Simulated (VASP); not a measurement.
PbSe: electric field gradients with PBEsol

Crystal: PbSe.

```
Pb Se
1.0
     0.00000    6.12130    6.12130
     6.12130    0.00000    6.12130
     6.12130    6.12130    0.00000
Pb Se
8 8
Cartesian
  0.0000 0.0000 0.0000
  3.0606 3.0606 0.0000
  3.0606 0.0000 3.0606
  6.1213 3.0606 3.0606
  0.0000 3.0606 3.0606
  3.0606 6.1213 3.0606
  3.0606 3.0606 6.1213
  6.1213 6.1213 6.1213
  3.0606 3.0606 3.0606
  6.1213 6.1213 3.0606
  6.1213 3.0606 6.1213
  9.1820 6.1213 6.1213
  3.0606 6.1213 6.1213
  6.1213 9.1820 6.1213
  6.1213 6.1213 9.1820
  9.1820 9.1820 9.1820
```

```json
{"Program": "VASP 6.6.1", "Task": "electric field gradients", "Functional": "PBEsol", "Potentials or basis": "VASP PAW PBE potentials, release 64 (Pb_d, Se)", "Cutoff": "400 eV", "k mesh": "3 × 3 × 3", "Occupations": "fermi-dirac, width 0.02 eV", "Spin": "no spin polarisation", "Dipole correction": "no", "Further INCAR settings": "ALGO = Normal; EDIFF = 1e-08; NBANDS = 94"}
```

```
Pressure                                : -0.6 GPa
Largest electric field gradient by atom : under 0.05 V/Å² on every atom
```

Levels at points of the mesh, in eV from the Fermi level:
```
           k point  band 78  band 79  band 80  band 81  band 82  band 83
(0.00, 0.00, 0.00)    -0.10    -0.10    -0.10     0.10     0.10     0.10
```

It took 4.1 min on 1 thread of Intel Xeon 8259CL (shared host), peak memory 0.43 GiB.

Caveat: this odd mesh misses L, so gap, dielectric constants and Born charges aren't listed; the PAW data sets were made with another functional, which shifts forces and pressure a little; spin-orbit coupling is left out, which moves the levels of the heavy elements.
